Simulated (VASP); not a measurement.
# AlCo (Pm-3m) in VASP: a series of runs

AlCo is run at these levels: PBEsol; tasks: elastic constants.

Everything below comes from runs of VASP 6.6.1. Logs are shortened: lines on timing, memory, paths and dates and some standing lists are left out, and cuts for length are marked.

### 1 The cell of the first run

The structure is cubic, space group Pm-3m (No. 221). Conventional cell: a = 2.780 Å, b = 2.780 Å, c = 2.780 Å, α = 90.00°, β = 90.00°, γ = 90.00°. Within 3.2 Å of Al (site symmetry m-3m) lie 8 Co at 2.41 Å and 6 Al at 2.78 Å. Within 3.2 Å of Co (site symmetry m-3m) lie 8 Al at 2.41 Å and 6 Co at 2.78 Å.

### 2 Elastic constants, PBEsol

The input, INCAR:

```
  ALGO = Normal
  EDIFF = 1E-8
  ENCUT = 600
  GGA = PS
  IBRION = 6
  ISIF = 3
  ISMEAR = -1
  LASPH = True
  LCHARG = False
  LREAL = False
  LWAVE = False
  NBANDS = 13
  NELM = 60
  NFREE = 2
  NSW = 1
  POTIM = 0.015
  PREC = Accurate
  SIGMA = 0.1
```

The input, KPOINTS:

```
k-points
0
Gamma
  16 16 16
```

The input, POSCAR:

```
AlCo
1.0
    2.7796362121      0.0000000000      0.0000000000
    0.0000000000      2.7796362121      0.0000000000
    0.0000000000      0.0000000000      2.7796362121
Al Co
1 1
Direct
    0.0000000000      0.0000000000      0.0000000000
    0.5000000000      0.5000000000      0.5000000000
```

Potentials or basis: VASP PAW PBE potentials, release 64 (Al, Co).

The run is started by

```bash
$ cat potpaw_PBE.64/Al/POTCAR potpaw_PBE.64/Co/POTCAR > POTCAR
$ mpirun -np 1 vasp_std > vasp.out
```

OUTCAR:

```text
EDIFF = 1E-8
   ENCUT = 600
   GGA = PS
   IBRION = 6
   ISIF = 3
   ISMEAR = -1
   LASPH = True
   LREAL = False
   NELM = 60
   NFREE = 2
   NSW = 1
   POTIM = 0.015
   PREC = Accurate

 ion  position               nearest neighbor table
   1  0.000  0.000  0.000-   2 2.41   2 2.41   2 2.41   2 2.41   2 2.41   2 2.41   2 2.41   2 2.41

   2  0.500  0.500  0.500-   1 2.41   1 2.41   1 2.41   1 2.41   1 2.41   1 2.41   1 2.41   1 2.41

  LATTYP: Found a simple cubic cell.
 ALAT       =     2.7796362121

  Lattice vectors:

 A1 = (   2.7796362121,   0.0000000000,   0.0000000000)
 A2 = (   0.0000000000,   2.7796362121,   0.0000000000)
 A3 = (   0.0000000000,   0.0000000000,   2.7796362121)

Analysis of symmetry for initial positions (statically):
=====================================================================
 Subroutine PRICEL returns:
 Original cell was already a primitive cell.

 Routine SETGRP: Setting up the symmetry group for a
 simple cubic supercell.

 Subroutine GETGRP returns: Found 48 space group operations
 (whereof 48 operations were pure point group operations)
 out of a pool of 48 trial point group operations.

The static configuration has the point symmetry O_h .

Analysis of symmetry for dynamics (positions and initial velocities):
=====================================================================
 Subroutine PRICEL returns:
 Original cell was already a primitive cell.

 Routine SETGRP: Setting up the symmetry group for a
 simple cubic supercell.

 Subroutine GETGRP returns: Found 48 space group operations
 (whereof 48 operations were pure point group operations)
 out of a pool of 48 trial point group operations.

The dynamic configuration has the point symmetry O_h .

 Subroutine INISYM returns: Found 48 space group operations
 (whereof 48 operations are pure point group operations),
 and found     1 'primitive' translations

----------------------------------------------------------------------------------------

                                     Primitive cell

  volume of cell :      21.4765

  direct lattice vectors                    reciprocal lattice vectors
     2.779636212  0.000000000  0.000000000     0.359759308  0.000000000  0.000000000
     0.000000000  2.779636212  0.000000000     0.000000000  0.359759308  0.000000000
     0.000000000  0.000000000  2.779636212     0.000000000  0.000000000  0.359759308

  length of vectors
     2.779636212  2.779636212  2.779636212     0.359759308  0.359759308  0.359759308

  position of ions in fractional coordinates (direct lattice)
     0.000000000  0.000000000  0.000000000
     0.500000000  0.500000000  0.500000000

  ion indices of the primitive-cell ions
   primitive index   ion index
                 1           1
                 2           2

----------------------------------------------------------------------------------------

 KPOINTS: k-points

Automatic generation of k-mesh.
 Grid dimensions read from file:
 generate k-points for:   16   16   16

 Generating k-lattice:

  Cartesian coordinates                     Fractional coordinates (reciprocal lattice)
     0.022484957  0.000000000  0.000000000     0.062500000  0.000000000  0.000000000
     0.000000000  0.022484957  0.000000000     0.000000000  0.062500000  0.000000000
     0.000000000  0.000000000  0.022484957     0.000000000  0.000000000  0.062500000

  Length of vectors
     0.022484957  0.022484957  0.022484957

  Shift w.r.t. Gamma in fractional coordinates (k-lattice)
     0.000000000  0.000000000  0.000000000

 Subroutine IBZKPT returns following result:
 ===========================================

 Found    165 irreducible k-points:

 Following reciprocal coordinates:
            Coordinates               Weight
  0.000000  0.000000  0.000000      1.000000
  0.062500  0.000000  0.000000      6.000000
  0.125000  0.000000  0.000000      6.000000
  0.187500  0.000000  0.000000      6.000000
  0.250000  0.000000  0.000000      6.000000
  0.312500  0.000000  0.000000      6.000000
[... 16 lines left out ...]
  0.437500  0.125000  0.000000     24.000000
  0.500000  0.125000  0.000000     12.000000
[... 41 lines left out ...]
  Fermi-wavevector in a.u.,A,eV,Ry     =   1.348385  2.548078 24.737330  1.818142
  Thomas-Fermi vector in A             =   2.476058
   LORBIT       =      0    0 simple, 1 ext, 2 COOP (PROOUT), +10 PAW based schemes
   GGA     = PS    functional components
   LHFCALC =     F    Hartree Fock is set to
   AEXX    =    0.0000 exact exchange contribution
   IVDW    =     0    specifies the selected vdW correction
   LEPSILON=     F    determine dielectric tensor
   LRPA    =     F    only Hartree local field effects (RPA)
 finite differences with symmetry
 non-spin polarized calculation
  energy-cutoff  :      600.00
  volume of cell :       21.48
 maximum number of plane-waves:       739
 NGX is ok and might be reduce to    24
   NGX = 11   NGY = 11   NGZ = 11

--------------------------------------- Ionic step        1  -------------------------------------------

 number of electron      12.0000003 magnetization

 Free energy of the ion-electron system (eV)
  ---------------------------------------------------
  ext. energy  EPLUGINS =         0.00000000
  ---------------------------------------------------
  free energy    TOTEN  =       -13.06358019 eV

  energy without entropy =      -13.03772147  energy(sigma->0) =      -13.05065083

------------------------ aborting loop because EDIFF is reached ----------------------------------------

  FORCE on cell =-STRESS in cart. coord.  units (eV):
  Direction    XX          YY          ZZ          XY          YZ          ZX
  --------------------------------------------------------------------------------------
  -------------------------------------------------------------------------------------
  Total        1.3469846      1.3469846      1.3469846     -0.0000000      0.0000000     -0.0000000
  in kB      100.4868734    100.4868734    100.4868734     -0.0000000      0.0000000     -0.0000000
  external PRESSURE =     100.4868734 kB  Pullay stress =       0.0000000 kB
[... 89 lines left out ...]
  FREE ENERGIE OF THE ION-ELECTRON SYSTEM (eV)
  ---------------------------------------------------
  free  energy   TOTEN  =       -13.0375917271 eV

  energy  without entropy=      -13.0122559539  energy(sigma->0) =      -13.02492384

[... ionic steps 4 to 14 ...]

--------------------------------------- Ionic step       15  -------------------------------------------

 number of electron      12.0000003 magnetization

------------------------ aborting loop because EDIFF is reached ----------------------------------------
[... 67 lines left out ...]
--------------------------------------- Ionic step       17  -------------------------------------------

 number of electron      12.0000001 magnetization

 Free energy of the ion-electron system (eV)
  ---------------------------------------------------
  ext. energy  EPLUGINS =         0.00000000
  ---------------------------------------------------
  free energy    TOTEN  =       -13.06253418 eV

  energy without entropy =      -13.03667711  energy(sigma->0) =      -13.04960565

 E-fermi :  11.4409     XC(G=0): -12.7570

 val. band max:       11.4205276354   @ k =   0.4375   0.3750   0.3750
 cond. band min:      11.4448742694   @ k =   0.0625   0.5000   0.3750
 fundamental gap:      0.0243466340
 Fermi energy:        11.4409429201

 k-point     1 :       0.0000    0.0000    0.0000
  band No.  band energies     occupation
      1      -0.1024      2.00000
      2       8.1450      2.00000
      3       8.1453      2.00000
      4      10.5740      1.99966
      5      10.5743      1.99966
      6      10.5743      1.99966
      7      17.8361      0.00000
      8      17.8363      0.00000
      9      17.8363      0.00000
     10      20.5517      0.00000
     11      20.5522      0.00000
     12      28.1250      0.00000
     13      34.0149      0.00000
[... 354 lines left out ...]
  band No.  band energies     occupation
      1       4.6209      2.00000
      2       4.7695      2.00000
      3       8.8817      2.00000
      4       9.4906      2.00000
      5       9.6372      2.00000
      6      10.5563      1.99971
      7      11.6783      0.17035
      8      19.1317      0.00000
      9      20.4516      0.00000
     10      23.0091      0.00000
     11      23.9256      0.00000
     12      24.0805      0.00000
     13      28.6641      0.00000

 [... further k-points ...]

------------------------ aborting loop because EDIFF is reached ----------------------------------------

  FORCE on cell =-STRESS in cart. coord.  units (eV):
  Direction    XX          YY          ZZ          XY          YZ          ZX
  --------------------------------------------------------------------------------------
  -------------------------------------------------------------------------------------
  Total        1.3477628      1.3503669      1.3503669      0.0000000      0.0000000      0.0000000
  in kB      100.5449298    100.7391978    100.7391978      0.0000000      0.0000000      0.0000000
  external PRESSURE =     100.6744418 kB  Pullay stress =       0.0000000 kB
[... 17 lines left out ...]
  FREE ENERGIE OF THE ION-ELECTRON SYSTEM (eV)
  ---------------------------------------------------
  free  energy   TOTEN  =       -13.0625341841 eV

  energy  without entropy=      -13.0366771139  energy(sigma->0) =      -13.04960565

 INTERNAL STRAIN TENSORS FROM STRAINED CELLS
 ============================================

 INTERNAL STRAIN TENSOR FOR ION    1 for displacements in x,y,z  (eV/Angst):
          X           Y           Z          XY          YZ          ZX
  --------------------------------------------------------------------------------
  x     0.00000     0.00000     0.00000     0.00000     0.00000     0.00000
  y     0.00000     0.00000     0.00000     0.00000     0.00000     0.00000
  z     0.00000     0.00000     0.00000     0.00000     0.00000     0.00000

 INTERNAL STRAIN TENSORS FROM DISPLACED ATOMS
 ============================================

 INTERNAL STRAIN TENSOR FOR ION    1 for displacements in x,y,z  (eV/Angst):
          X           Y           Z          XY          YZ          ZX
  --------------------------------------------------------------------------------
  x     0.00000     0.00000     0.00000     0.00000     0.00000     0.00000
  y     0.00000     0.00000     0.00000     0.00000     0.00000     0.00000
  z     0.00000     0.00000     0.00000     0.00000     0.00000     0.00000

 INTERNAL STRAIN TENSOR FOR ION    2 for displacements in x,y,z  (eV/Angst):
          X           Y           Z          XY          YZ          ZX
  --------------------------------------------------------------------------------
  x     0.00000     0.00000     0.00000     0.00000     0.00000     0.00000
  y     0.00000     0.00000     0.00000     0.00000     0.00000     0.00000
  z     0.00000     0.00000     0.00000     0.00000     0.00000     0.00000

 Eigenvectors and eigenvalues of the dynamical matrix
 ----------------------------------------------------

   1 f  =   11.076580 THz    69.596205 2PiTHz  369.474943 cm-1    45.809034 meV
             X         Y         Z           dx          dy          dz
      0.000000  0.000000  0.000000    -0.000000   -0.000000   -0.828175
      1.389818  1.389818  1.389818    -0.000000   -0.000000    0.560470
[... 21 lines left out ...]
   6 f/i=    0.000952 THz     0.005980 2PiTHz    0.031748 cm-1     0.003936 meV
             X         Y         Z           dx          dy          dz
      0.000000  0.000000  0.000000     0.541676   -0.016215   -0.143005
      1.389818  1.389818  1.389818     0.800405   -0.023960   -0.211310

--------------------------------------------------------------------------------------------------------

 ELASTIC MODULI CONTR FROM IONIC RELAXATION (kBar)
 Direction    XX          YY          ZZ          XY          YZ          ZX
 --------------------------------------------------------------------------------
 XX           0.0000      0.0000      0.0000      0.0000      0.0000      0.0000
 YY           0.0000      0.0000      0.0000      0.0000      0.0000      0.0000
 ZZ           0.0000      0.0000      0.0000      0.0000      0.0000      0.0000
 XY           0.0000      0.0000      0.0000      0.0000      0.0000      0.0000
 YZ           0.0000      0.0000      0.0000      0.0000      0.0000      0.0000
 ZX           0.0000      0.0000      0.0000      0.0000      0.0000      0.0000
 --------------------------------------------------------------------------------

 TOTAL ELASTIC MODULI (kBar)
 Direction    XX          YY          ZZ          XY          YZ          ZX
 --------------------------------------------------------------------------------
 XX        3555.5273   1595.4624   1595.4624      0.0000      0.0000     -0.0000
 YY        1595.4624   3555.5273   1595.4624     -0.0000      0.0000      0.0000
 ZZ        1595.4624   1595.4624   3555.5273     -0.0000     -0.0000     -0.0000
 XY           0.0000     -0.0000     -0.0000   1747.3172      0.0000      0.0000
 YZ           0.0000      0.0000     -0.0000      0.0000   1747.3172      0.0000
 ZX          -0.0000      0.0000     -0.0000      0.0000      0.0000   1747.3172
 --------------------------------------------------------------------------------
```

Wall time 21 min (1 thread of Intel Xeon Platinum 8488C (Sapphire Rapids), shared host); peak memory 0.75 GiB.

Results:

* Elastic constants C11, C12, C44: 366, 170, 175 GPa
* Voigt bulk modulus: 235 GPa
* Highest phonon frequency at Γ: 369 cm⁻¹

Phonon frequencies in cm⁻¹ (negative: imaginary):
| q point | frequencies |
| --- | --- |
| (0.000, 0.000, 0.000) | 0 0 0 369 369 369 |

Elastic tensor in Voigt notation (GPa, in the Cartesian axes of the cell as first typed):
```
366 170 170   0   0   0
170 366 170   0   0   0
170 170 366   0   0   0
  0   0   0 175   0   0
  0   0   0   0 175   0
  0   0   0   0   0 175
```

Clamped-ion elastic tensor (GPa):
```
366 170 170   0   0   0
170 366 170   0   0   0
170 170 366   0   0   0
  0   0   0 175   0   0
  0   0   0   0 175   0
  0   0   0   0   0 175
```

On the elastic constants: the cell is under a pressure of 10.0 GPa, the mean of the first three numbers on OUTCAR's first "in kB" line. By the convention of its IBRION = 6 tables, VASP leaves the pressure out of the nine constants of the upper-left block (C11, C12, …, C33). The slopes of stress against strain, which give the moduli and decide stability, include it. So 10.0 GPa was added to those nine, and the others, such as C44, are unchanged. That makes C11 366 GPa in place of 356, and the Voigt bulk modulus 235 GPa in place of 225. The table in the OUTCAR excerpt is as VASP printed it.

Caveat: the cell is under stress, which shifts elastic constants; the PAW data sets were made with another functional, which shifts forces and pressure a little; the run has no spin polarisation.

### 3 Elastic constants, PBEsol

This run uses another cell than the first one, of 10.88 Å³/atom.

The input, INCAR:

```
SYSTEM = AlCo
PREC     = Accurate       ! precision mode
ENCUT    = 600            ! plane-wave cutoff, eV
EDIFF    = 1E-8           ! SCF threshold, eV
ISMEAR   = -1             ! smearing method
SIGMA    = 0.1            ! smearing width, eV
LREAL    = .False.        ! projectors in reciprocal space
LASPH    = .True.         ! aspherical terms in the spheres
NELM     = 100            ! most SCF steps
ALGO     = Normal         ! electronic algorithm
ISIF     = 3              ! what is computed and relaxed
LWAVE    = .False.        ! write WAVECAR
LCHARG   = .False.        ! write CHGCAR
GGA      = PS             ! functional
NBANDS   = 13             ! bands
IBRION   = 6              ! ionic algorithm
NFREE    = 2            
POTIM    = 0.015          ! step
NSW      = 1              ! ionic steps
```

The input, KPOINTS:

```
Automatic mesh
0
Gamma
  16 16 16
  0 0 0
```

The input, POSCAR:

```
AlCo
1.0
    2.7920097446      0.0000000000      0.0000000000
    0.0000000000      2.7920097446      0.0000000000
    0.0000000000      0.0000000000      2.7920097446
Al Co
1 1
Direct
    0.0000000000      0.0000000000      0.0000000000
    0.5000000000      0.5000000000      0.5000000000
```

Potentials or basis: VASP PAW PBE potentials, release 64 (Al, Co).

The run is started by

```bash
$ cat potpaw_PBE.64/Al/POTCAR potpaw_PBE.64/Co/POTCAR > POTCAR
$ mpirun -np 1 vasp_std > vasp.out
```

Wall time 18 min (1 thread of Intel Xeon Platinum 8488C (Sapphire Rapids), shared host); peak memory 0.76 GiB.

Results (log left out):

| Quantity | Value |
| --- | --- |
| Elastic constants C11, C12, C44 | 347, 160, 168 GPa |
| Voigt bulk modulus | 222 GPa |
| Highest phonon frequency at Γ | 361 cm⁻¹ |

Phonon frequencies in cm⁻¹ (negative: imaginary):
```tsv
q point	frequencies
(0.000, 0.000, 0.000)	0 0 0 361 361 361
```

Elastic tensor in Voigt notation (GPa, in the Cartesian axes of the cell as first typed):
```
347 160 160   0   0   0
160 347 160   0   0   0
160 160 347   0   0   0
  0   0   0 168   0   0
  0   0   0   0 168   0
  0   0   0   0   0 168
```

Clamped-ion elastic tensor (GPa):
```
347 160 160   0   0   0
160 347 160   0   0   0
160 160 347   0   0   0
  0   0   0 168   0   0
  0   0   0   0 168   0
  0   0   0   0   0 168
```

On the elastic constants: here the cell is under a pressure of 7.0 GPa, so 7.0 GPa was added to the nine constants of the upper-left block (C11, C12, …, C33). That makes C11 347 GPa in place of 340, and the Voigt bulk modulus 222 GPa in place of 215.

Caveat: the cell is under stress, which shifts elastic constants; the PAW data sets were made with another functional, which shifts forces and pressure a little; the run has no spin polarisation.
